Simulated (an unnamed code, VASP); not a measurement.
# Bi2Se3: VASP beside the unnamed code

```
Bi Se
1.0
     2.07150    1.19598    9.54533
    -2.07150    1.19598    9.54533
     0.00000   -2.39196    9.54533
Bi Se
2 3
Direct
  0.59920 0.59920 0.59920
  0.40080 0.40080 0.40080
  0.78830 0.78830 0.78830
  0.21170 0.21170 0.21170
  0.00000 0.00000 0.00000
```

Alike in both runs: functional LDA; k mesh 8 × 8 × 8; occupations gaussian, width 0.05 eV; no spin polarisation.

|  | VASP | unnamed code |
| --- | --- | --- |
| version | VASP 6.6.1 | unnamed code |
| potentials or method | VASP PAW LDA potentials, release 64 (Bi_d, Se) | unnamed-code PAW |
| plane-wave cutoff (eV) | 520 | 420 |
| valence electrons in the cell | 48 | 78 |
| task | single point | band structure |

The unnamed code gave:

| Property | Result |
| --- | --- |
| gap on the k mesh at the Fermi level (eV) | 0.09 |
| least direct gap on the mesh (eV) | 0.09 |
| pressure (GPa) | -1.8 |
| traceless stress, the component that is largest in VASP (GPa) | -0.08 |
| rms of the force components (eV/Å) | 0.043 |

**Question.** Which values does VASP return?

**Answer.** gap on the k mesh at the Fermi level (eV): 0.09; least direct gap on the mesh (eV): 0.09; pressure (GPa): -1.7; traceless stress, the component that is largest in VASP (GPa): -0.08; rms of the force components (eV/Å): 0.050.

LDA's correlation is that of Perdew and Zunger in VASP and of Perdew and Wang (1992) in the unnamed code. Atom by atom the forces differ by 0.013 eV/Å (rms over components). VASP's potentials hold 48 valence electrons a cell and the unnamed code's 78, so a difference there can come from the potentials and not from the codes.

Neither program's run includes spin-orbit coupling.

Time and hardware:

|  | VASP | unnamed code |
| --- | --- | --- |
| wall time | not given | 53 s |
| run on | 1 core | 2 threads |
| processor | Intel Xeon 8259CL | Intel Xeon at 2.5 GHz (Skylake/Cascade Lake) |
| launch command | `mpirun -np 1 vasp_std > vasp.out` | `dft run input.yaml --threads 2 --pin off --max-ram 5632MiB --backend cpu --events-out ev --progress --plain --runs-dir out` |

Each run was timed once on a shared host, so it is rough. A time includes anything else that the run computed. The unnamed code was a development build. These times show the scale of the cost.
